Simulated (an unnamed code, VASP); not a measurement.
Cd in VASP and in the unnamed code

The input INCAR:

```
SYSTEM = Cd
ALGO = Normal ; EDIFF = 1E-6
ENCUT = 520 ; GGA = PS
ISIF = 2 ; ISMEAR = -1
LASPH = .TRUE. ; LCHARG = .FALSE.
LREAL = .FALSE. ; LWAVE = .FALSE.
NBANDS = 19 ; NELM = 100
PREC = Accurate ; SIGMA = 0.03
```

The input KPOINTS:

```
k-points
0
G
  14 14 6
  0 0 0
```

File POSCAR:

```
Cd
1.0
    2.9877685552      0.0000000000      0.0000000000
   -1.4938842776      2.5874834695      0.0000000000
    0.0000000000      0.0000000000      5.9442082344
Cd
2
Direct
    0.3333333333      0.6666666667      0.2500000000
    0.6666666667      0.3333333333      0.7500000000
```

Input for the unnamed code:

```yaml
crystal:
  lattice:
    - [2.9877685552, 0.0, 0.0]
    - [-1.4938842776, 2.5874834695, 0.0]
    - [0.0, 0.0, 5.9442082344]
  atoms:
    - { symbol: Cd, position: [0.3333333333, 0.6666666667, 0.25] }
    - { symbol: Cd, position: [0.6666666667, 0.3333333333, 0.75] }
kpoints:
  mp_grid: { grid: [14, 14, 6] }
scf:
  occupations: { method: fermi_dirac, width: 0.03 }
hamiltonian:
  xc: pbesol
  pseudopotentials: { kind: all_electron, lapw: { basis_error: 0.00025 } }
output:
  forces: true
  stress: true
  eigenvalues: true
```

Change from the starting cell: volume scaled by 1.03.

Alike in both runs: task single point; functional PBEsol; k mesh 14 × 14 × 6; occupations fermi-dirac, width 0.03 eV; no spin polarisation.

|  | VASP | unnamed code |
| --- | --- | --- |
| version | VASP 6.6.1 | unnamed code |
| potentials or method | VASP PAW PBE potentials, release 64 (Cd), cutoff 520 eV | all-electron LAPW, scalar-relativistic |

```csv
,VASP,unnamed code,unnamed code less VASP
pressure (GPa),-3.2,-3.5,-0.29
"traceless stress, the component that is largest in VASP (GPa)",0.38,0.51,+0.136
```

VASP's potentials were made for PBE, not for PBEsol. The unnamed code ran all-electron here, and VASP with PAW potentials.

How long it took:

- unnamed code: 27 s of wall time on 1 thread of an Arm Neoverse V1, started by `dft run input.yaml --threads 1 --pin off --max-ram 2048MiB --backend cpu --events-out ev --progress --plain --runs-dir out`.

Each time is that of a single run on a host shared with other jobs, which can slow it. A time includes anything else that the run computed. The unnamed code was a development build.
